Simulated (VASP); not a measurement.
# NbSi7O16 (a cell with a defect): single point with PBE

The system is NbSi7O16 (a cell with a defect).

```xyz
24
Lattice="0.0000 5.0814 7.0944 5.0814 0.0000 7.0944 5.0814 5.0814 0.0000" Properties=species:S:1:pos:R:3 pbc="T T T"
Si    3.5552    3.5472    3.4993
Si    8.6431    8.6207   10.6752
Si    4.2947    1.0449    5.1492
Si    3.8790    6.0061    5.3009
Si    6.0186    3.8673    8.8721
Si    6.1424    9.3633    9.0226
Si    1.5730    1.5612   -0.0095
Nb    6.5549    6.5391    7.0876
O     4.5913    4.1581    2.4058
O     4.5352    3.4282    9.3738
O     5.4814    5.9635    5.6040
O     5.7924    6.2719   12.8560
O     3.4500    4.5170    4.8045
O     9.2560    9.6540   11.7710
O     6.3881    3.1259    7.4611
O     6.5133    8.2690    7.8885
O     1.1958    0.6963    1.3093
O     5.9644    5.4691    8.5676
O     2.0558    3.4578    2.8826
O     7.1590    9.1610   10.2794
O     8.2858    6.4947    6.2883
O     3.1383    6.3752    6.7126
O     4.0817    2.0563    3.8897
O     8.5401    7.1206   11.2889
```

```json
{
 "Program": "VASP 6.6.1",
 "Task": "single point",
 "Functional": "PBE",
 "Potentials or basis": "VASP PAW PBE potentials, release 64 (Si, Nb_sv, O)",
 "Cutoff": "520 eV",
 "k mesh": "1 × 1 × 1",
 "Occupations": "fermi-dirac, width 0.01 eV",
 "Spin": "collinear spin",
 "Starting moments": "[0.0, 0.0, 0.0, 0.0, 0.0, 0.0, 0.0, 0.4, 0.0, 0.0, 0.01, 0.0, 0.0, 0.0, 0.0, 0.02, 0.0, 0.01, 0.0, 0.0, 0.02, 0.0, 0.0, 0.0] μB",
 "Fixed moment": "1 μB",
 "Dipole correction": "no",
 "Further INCAR settings": "ALGO = Normal; EDIFF = 1e-06; NBANDS = 90"
}
```

```yaml
Pressure: 1.4 GPa
Largest_force: 0.144 eV/Å
Net_moment: 1.00 μB per cell
Site_moments: Si -0.00, +0.00 (each value once); Nb +0.67; O +0.00, +0.01, +0.02 (each value once) μB
Valence_electrons_inside_the_program's_atomic_spheres: Si 1.62, 1.63 (each value once); Nb 10.58; O 5.24, 5.23, 5.14, 5.22, 5.16 (each value once)
```

Forces on the atoms (eV/Å):
```
Si  -0.029 -0.023 -0.009
Si  -0.020 -0.013  0.003
Si   0.055 -0.040 -0.035
Si  -0.048 -0.042 -0.001
Si  -0.033 -0.054  0.002
Si  -0.028  0.057  0.036
Si  -0.002  0.007 -0.007
Nb   0.043  0.058 -0.010
O    0.026 -0.004  0.000
O    0.029  0.014  0.010
O    0.070  0.004  0.091
O   -0.024 -0.004  0.002
O    0.018  0.044 -0.012
O    0.005  0.032  0.009
O    0.007  0.016  0.014
O    0.020 -0.130 -0.060
O    0.000 -0.027  0.005
O    0.009  0.067 -0.096
O    0.011  0.004  0.003
O    0.003 -0.011 -0.002
O   -0.131  0.016  0.059
O    0.011  0.002 -0.019
O   -0.008  0.022  0.009
O    0.014  0.004  0.007
```

Stress tensor (GPa, compression positive):
```
 1.06  1.39 -0.35
 1.39  0.99  0.33
-0.35  0.33  2.29
```

Run time: 2.8 min on 1 thread of Intel Xeon 8481C (shared host), peak memory 0.75 GiB.

Caveat: the k points lie up to 0.98 Å⁻¹ apart, too coarse for converged energies, forces and pressures; the total moment is fixed, so each spin has its own Fermi level and the state may be an excited one.
